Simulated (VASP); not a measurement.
Crystal: Fe2Ge.

```
Fe Ge
1.0
     4.16363    0.00000    0.00000
    -2.08182    3.60581    0.00000
     0.00000    0.00000    2.62647
Fe Ge
2 1
Direct
  0.66667 0.33333 0.50000
  0.33333 0.66667 0.50000
  0.00000 0.00000 0.00000
```

Base run:

```yaml
Program: VASP 6.6.1
Functional: PBEsol
Potentials_or_basis: VASP PAW PBE potentials, release 64 (Fe, Ge_d)
Cutoff: 600 eV
k_mesh: 9 × 9 × 13
Occupations: fermi-dirac, width 0.1 eV
Spin: collinear spin, ferromagnetic start
Starting_moments: "[2.8, 2.8, 0.0] μB"
```

Its results: pressure -7.5 GPa; net moment 4.93 μB per cell; site moments Fe +2.42; Ge +0.00 μB.

The run is repeated on the same cell with these changes: spin from collinear spin, ferromagnetic start to collinear spin, antiferromagnetic start; moments at the start from [2.8, 2.8, 0.0] to [2.8, -2.8, 0.0]. What comes out?

Pressure -14.9 GPa; net moment 0.00 μB per cell; site moments Fe +1.74, -1.74; Ge +0.00 μB.

Caveats: the cell stands under tension; the PAW data sets were made with another functional, which shifts forces and pressure a little; the antiferromagnetic order is the one typed at the start, and another may lie lower (at least some runs).

Cost: of two timed runs behind this (PBEsol single point; inputs of 3 atoms), the shorter needed 4.5 min of wall time and the longer 4.6 min, on one MPI rank of virtual AMD Turin. Launch command: `mpirun -np 1 vasp_std > vasp.out`. The hosts were shared, so the times are rough.
